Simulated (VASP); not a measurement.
# SiGe (P6_3mc) in VASP: single point with LDA

Aim: the single point of SiGe with LDA.

All numbers are computed with VASP 6.6.1; they aren't measurements. Logs are shortened: lines on timing, memory, paths and dates and some standing lists are left out, and cuts for length are marked.

### 1 The cell of the first run

The structure is hexagonal, space group P6_3mc (No. 186). The conventional cell has a = 3.904 Å, b = 3.904 Å, c = 6.451 Å, α = 90.00°, β = 90.00°, γ = 120.00°. Within 3.2 Å of Si (site symmetry 3m) lie 4 Ge at 2.40 to 2.41 Å. Within 3.2 Å of Ge (site symmetry 3m) lie 4 Si at 2.40 to 2.41 Å.

### 2 Single point, LDA

File INCAR:

```
SYSTEM = SiGe
ALGO     = Normal         ! electronic algorithm
EDIFF    = 1E-6           ! SCF threshold, eV
ENCUT    = 500            ! plane-wave cutoff, eV
GGA      = CA             ! functional
GGA_COMPAT= .FALSE.      
ISIF     = 2              ! what is computed and relaxed
ISMEAR   = 0              ! smearing method
LASPH    = .TRUE.         ! aspherical terms in the spheres
LCHARG   = .FALSE.        ! write CHGCAR
LREAL    = .FALSE.        ! projectors in reciprocal space
LWAVE    = .FALSE.        ! write WAVECAR
NBANDS   = 26             ! bands
NELM     = 120            ! most SCF steps
PREC     = Accurate       ! precision mode
SIGMA    = 0.1            ! smearing width, eV
```

File KPOINTS:

```
k-points
0
G
  6 6 4
  0 0 0
```

File POSCAR:

```
SiGe
1.0
    3.9044512986      0.0000000000      0.0000000000
   -1.9522256493      3.3813540124      0.0000000000
    0.0000000000      0.0000000000      6.4507830000
Si Ge
2 2
Direct
    0.6666666700      0.3333333300      0.8746070000
    0.3333333300      0.6666666700      0.3746070000
    0.6666666700      0.3333333300      0.5003920000
    0.3333333300      0.6666666700      0.0003920000
```

Potentials or basis: VASP PAW LDA potentials, release 64 (Si, Ge_d).

Run with:

```sh
> cat potpaw_LDA.64/Si/POTCAR potpaw_LDA.64/Ge_d/POTCAR > POTCAR
> mpirun -np 1 vasp_std > vasp.out
```

OUTCAR:

```text
SYSTEM = SiGe
   EDIFF = 1E-6
   ENCUT = 500
   GGA = CA
   ISIF = 2
   ISMEAR = 0
   LASPH = .TRUE.
   LREAL = .FALSE.
   NELM = 120
   PREC = Accurate

 ion  position               nearest neighbor table
   1  0.667  0.333  0.875-   4 2.40   4 2.40   4 2.40   3 2.41
   2  0.333  0.667  0.375-   3 2.40   3 2.40   3 2.40   4 2.41
   3  0.667  0.333  0.500-   2 2.40   2 2.40   2 2.40   1 2.41
   4  0.333  0.667  0.000-   1 2.40   1 2.40   1 2.40   2 2.41

  LATTYP: Found a hexagonal cell.
 ALAT       =     3.9044512986
 C/A-ratio  =     1.6521612146

  Lattice vectors:

 A1 = (   3.9044512986,   0.0000000000,   0.0000000000)
 A2 = (  -1.9522256493,   3.3813540124,   0.0000000000)
 A3 = (   0.0000000000,   0.0000000000,   6.4507830000)

Analysis of symmetry for initial positions (statically):
=====================================================================
 Subroutine PRICEL returns:
 Original cell was already a primitive cell.

 Routine SETGRP: Setting up the symmetry group for a
 hexagonal supercell.

 Subroutine GETGRP returns: Found 12 space group operations
 (whereof  6 operations were pure point group operations)
 out of a pool of 24 trial point group operations.

The static configuration has the point symmetry C_3v.
 The point group associated with its full space group is C_6v.

Analysis of symmetry for dynamics (positions and initial velocities):
=====================================================================
 Subroutine PRICEL returns:
 Original cell was already a primitive cell.

 Routine SETGRP: Setting up the symmetry group for a
 hexagonal supercell.

 Subroutine GETGRP returns: Found 12 space group operations
 (whereof  6 operations were pure point group operations)
 out of a pool of 24 trial point group operations.

The dynamic configuration has the point symmetry C_3v.
 The point group associated with its full space group is C_6v.

 Subroutine INISYM returns: Found 12 space group operations
 (whereof  6 operations are pure point group operations),
 and found     1 'primitive' translations

----------------------------------------------------------------------------------------

                                     Primitive cell

  volume of cell :      85.1654

  direct lattice vectors                    reciprocal lattice vectors
     3.904451299  0.000000000  0.000000000     0.256117934  0.147869758  0.000000000
    -1.952225649  3.381354012  0.000000000     0.000000000  0.295739516  0.000000000
     0.000000000  0.000000000  6.450783000     0.000000000  0.000000000  0.155019941

  length of vectors
     3.904451299  3.904451299  6.450783000     0.295739516  0.295739516  0.155019941

  position of ions in fractional coordinates (direct lattice)
     0.666666670  0.333333330  0.874607000
     0.333333330  0.666666670  0.374607000
     0.666666670  0.333333330  0.500392000
     0.333333330  0.666666670  0.000392000

  ion indices of the primitive-cell ions
   primitive index   ion index
                 1           1
                 2           2
                 3           3
                 4           4

----------------------------------------------------------------------------------------

 KPOINTS: k-points

Automatic generation of k-mesh.
 Grid dimensions read from file:
 generate k-points for:    6    6    4

 Generating k-lattice:

  Cartesian coordinates                     Fractional coordinates (reciprocal lattice)
     0.042686322  0.024644960  0.000000000     0.166666667  0.000000000  0.000000000
     0.000000000  0.049289919  0.000000000     0.000000000  0.166666667  0.000000000
     0.000000000  0.000000000  0.038754985     0.000000000  0.000000000  0.250000000

  Length of vectors
     0.049289919  0.049289919  0.038754985

  Shift w.r.t. Gamma in fractional coordinates (k-lattice)
     0.000000000  0.000000000  0.000000000

 Subroutine IBZKPT returns following result:
 ===========================================

 Found     21 irreducible k-points:

 Following reciprocal coordinates:
            Coordinates               Weight
  0.000000  0.000000  0.000000      1.000000
  0.166667  0.000000  0.000000      6.000000
  0.333333  0.000000  0.000000      6.000000
  0.500000  0.000000  0.000000      3.000000
  0.166667  0.166667  0.000000      6.000000
  0.333333  0.166667  0.000000     12.000000
[... 13 lines left out ...]
  0.333333  0.166667  0.500000     12.000000
  0.333333  0.333333  0.500000      2.000000
   k-points           NKPTS =     21   k-points in BZ     NKDIM =     21   number of bands    NBANDS=     26
   number of dos      NEDOS =    301   number of ions     NIONS =      4
   total plane-waves  NPLWV =  37632
   dimension x,y,z NGX =    28 NGY =   28 NGZ =   48
   dimension x,y,z NGXF=    56 NGYF=   56 NGZF=   96
   ions per type =               2   2
   NGX,Y,Z   is equivalent  to a cutoff of  11.92, 11.92, 12.37 a.u.
   NGXF,Y,Z  is equivalent  to a cutoff of  23.84, 23.84, 24.74 a.u.
 SYSTEM =  SiGe
   PREC   = accura    normal or accurate (medium, high low for compatibility)
   ISTART =      0    job   : 0-new  1-cont  2-samecut
   ICHARG =      2    charge: 1-file 2-atom 10-const
   ISPIN  =      1    spin polarized calculation?
   LNONCOLLINEAR =      F non collinear calculations
   LSORBIT =      F    spin-orbit coupling
   LASPH  =      T    aspherical Exc in radial PAW
   ENCUT  =  500.0 eV  36.75 Ry    6.06 a.u.   7.12  7.12 11.76*2*pi/ulx,y,z
   NELM   =    120;   NELMIN=  2; NELMDL= -5     # of ELM steps
   EDIFF  = 0.1E-05   stopping-criterion for ELM
   LREAL  =      F    real-space projection
   EDIFFG = 0.1E-04   stopping-criterion for IOM
   NSW    =      0    number of steps for IOM
   IBRION =     -1    ionic relax: 0-MD 1-quasi-New 2-CG
   NFREE  =      0    steps in history (QN), initial steepest desc. (CG)
   ISIF   =      2    stress and relaxation
   ISYM   =      2    0-nonsym 1-usesym 2-fastsym
   POTIM  = 0.5000    time-step for ionic-motion
   TEBEG  =    0.0;   TEEND  =   0.0 temperature during run
   PSTRESS=    0.0 pullay stress
   NELECT =      36.0000    total number of electrons
   NUPDOWN=      -1.0000    fix difference up-down
   EMIN   =  10.00;   EMAX   =-10.00  energy-range for DOS
   EFERMI =   0.00;   METHOD = LEGACY
   ISMEAR =     0;   SIGMA  =   0.10  broadening in eV -4-tet -1-fermi 0-gaus
   EFERMI_NEDOS =   21; number of points for ismear=-14 and -15
   IALGO  =     38    algorithm
   IMIX   =      4    mixing-type and parameters
     AMIX     =   0.40;   BMIX     =  1.00
     AMIX_MAG =   1.60;   BMIX_MAG =  1.00
  volume/ion in A,a.u.               =      21.29       143.68
  Fermi-wavevector in a.u.,A,eV,Ry     =   1.228631  2.321775 20.538443  1.509533
  Thomas-Fermi vector in A             =   2.363549
   LORBIT       =      0    0 simple, 1 ext, 2 COOP (PROOUT), +10 PAW based schemes
   GGA     = CA    functional components
   LHFCALC =     F    Hartree Fock is set to
   AEXX    =    0.0000 exact exchange contribution
   IVDW    =     0    specifies the selected vdW correction
   LEPSILON=     F    determine dielectric tensor
   LRPA    =     F    only Hartree local field effects (RPA)
 non-spin polarized calculation
 Gauss-broadening in eV      SIGMA  =   0.10
  energy-cutoff  :      500.00
  volume of cell :       85.17
 maximum number of plane-waves:      2196
   NGX = 15   NGY = 15   NGZ = 23

 number of electron      35.9999974 magnetization

 Free energy of the ion-electron system (eV)
  ---------------------------------------------------
  ext. energy  EPLUGINS =         0.00000000
  ---------------------------------------------------
  free energy    TOTEN  =       -22.17192691 eV

  energy without entropy =      -22.17183739  energy(sigma->0) =      -22.17188215

 E-fermi :   5.6124     XC(G=0):  -9.9734

 val. band max:        5.4418748815   @ k =   0.0000   0.0000   0.0000
 cond. band min:       5.7995462330   @ k =   0.5000   0.0000   0.0000
 fundamental gap:      0.3576713515
 Fermi energy:         5.6123999986

 k-point     1 :       0.0000    0.0000    0.0000
  band No.  band energies     occupation
      1     -19.2474      2.00000
      2     -19.2473      2.00000
      3     -19.2421      2.00000
      4     -19.2421      2.00000
      5     -19.2392      2.00000
      6     -19.2392      2.00000
[... 18 lines left out ...]
     25       9.7184      0.00000
     26      11.8418      0.00000

 k-point     2 :       0.1667    0.0000    0.0000
  band No.  band energies     occupation
      1     -19.2474      2.00000
      2     -19.2460      2.00000
      3     -19.2427      2.00000
      4     -19.2409      2.00000
      5     -19.2388      2.00000
      6     -19.2376      2.00000
[... 18 lines left out ...]
     25      10.6007      0.00000
     26      10.8377      0.00000

 k-point     3 :       0.3333    0.0000    0.0000
  band No.  band energies     occupation
      1     -19.2487      2.00000
      2     -19.2441      2.00000
      3     -19.2431      2.00000
      4     -19.2390      2.00000
      5     -19.2368      2.00000
      6     -19.2347      2.00000
[... 18 lines left out ...]
     25      12.0262      0.00000
     26      12.7457      0.00000

 k-point     4 :       0.5000    0.0000    0.0000
  band No.  band energies     occupation
      1     -19.2497      2.00000
      2     -19.2447      2.00000
      3     -19.2419      2.00000
      4     -19.2384      2.00000
      5     -19.2355      2.00000
      6     -19.2334      2.00000
[... 18 lines left out ...]
     25      12.3675      0.00000
     26      13.4250      0.00000
[... 409 lines left out ...]
      1     -19.2469      2.00000
      2     -19.2469      2.00000
      3     -19.2398      2.00000
      4     -19.2398      2.00000
      5     -19.2373      2.00000
      6     -19.2373      2.00000
[... 18 lines left out ...]
     25      11.0034      0.00000
     26      11.0034      0.00000

 k-point    20 :       0.3333    0.1667    0.5000
  band No.  band energies     occupation
      1     -19.2471      2.00000
      2     -19.2471      2.00000
      3     -19.2382      2.00000
      4     -19.2382      2.00000
      5     -19.2362      2.00000
      6     -19.2362      2.00000
[... 18 lines left out ...]
     25      12.1538      0.00000
     26      12.1538      0.00000

 k-point    21 :       0.3333    0.3333    0.5000
  band No.  band energies     occupation
      1     -19.2461      2.00000
      2     -19.2461      2.00000
      3     -19.2372      2.00000
      4     -19.2372      2.00000
      5     -19.2371      2.00000
      6     -19.2371      2.00000
[... 18 lines left out ...]
     25      12.2206      0.00000
     26      12.2219      0.00000

------------------------ aborting loop because EDIFF is reached ----------------------------------------

  FORCE on cell =-STRESS in cart. coord.  units (eV):
  Direction    XX          YY          ZZ          XY          YZ          ZX
  --------------------------------------------------------------------------------------
  -------------------------------------------------------------------------------------
  Total       -1.0401164     -1.0401164     -1.2143896      0.0000000      0.0000000      0.0000000
  in kB      -19.5672339    -19.5672339    -22.8457553      0.0000000      0.0000000      0.0000000
  external PRESSURE =     -20.6600744 kB  Pullay stress =       0.0000000 kB

 VOLUME and BASIS-vectors are now :
 -----------------------------------------------------------------------------
  energy-cutoff  :      500.00
  volume of cell :       85.17
      direct lattice vectors                 reciprocal lattice vectors
     3.904451299  0.000000000  0.000000000     0.256117934  0.147869758  0.000000000
    -1.952225649  3.381354012  0.000000000     0.000000000  0.295739516  0.000000000
     0.000000000  0.000000000  6.450783000     0.000000000  0.000000000  0.155019941

 POSITION                                       TOTAL-FORCE (eV/Angst)
 -----------------------------------------------------------------------------------
      1.95223      1.12712      5.64190         0.000000      0.000000      0.001818
     -0.00000      2.25424      2.41651         0.000000      0.000000      0.001818
      1.95223      1.12712      3.22792         0.000000     -0.000000     -0.001818
     -0.00000      2.25424      0.00253        -0.000000      0.000000     -0.001818
 -----------------------------------------------------------------------------------
    total drift:                                0.000001     -0.000001      0.001048

  FREE ENERGIE OF THE ION-ELECTRON SYSTEM (eV)
  ---------------------------------------------------
  free  energy   TOTEN  =       -22.1719269090 eV

  energy  without entropy=      -22.1718373928  energy(sigma->0) =      -22.17188215
```

It took 52 s on 1 thread of Intel Xeon (Emerald Rapids), shared host; peak memory 0.17 GiB.

Results:

```
Free energy            : -22.1719 eV
Pressure               : -2.1 GPa
Band gap on the k mesh : 0.36 eV
```

Stress tensor (GPa, compression positive):
```
-1.96  0.00  0.00
 0.00 -1.96  0.00
 0.00  0.00 -2.28
```

Caveat: semilocal functionals underestimate gaps, and a narrow one can read as zero. A k mesh can miss the band edges.
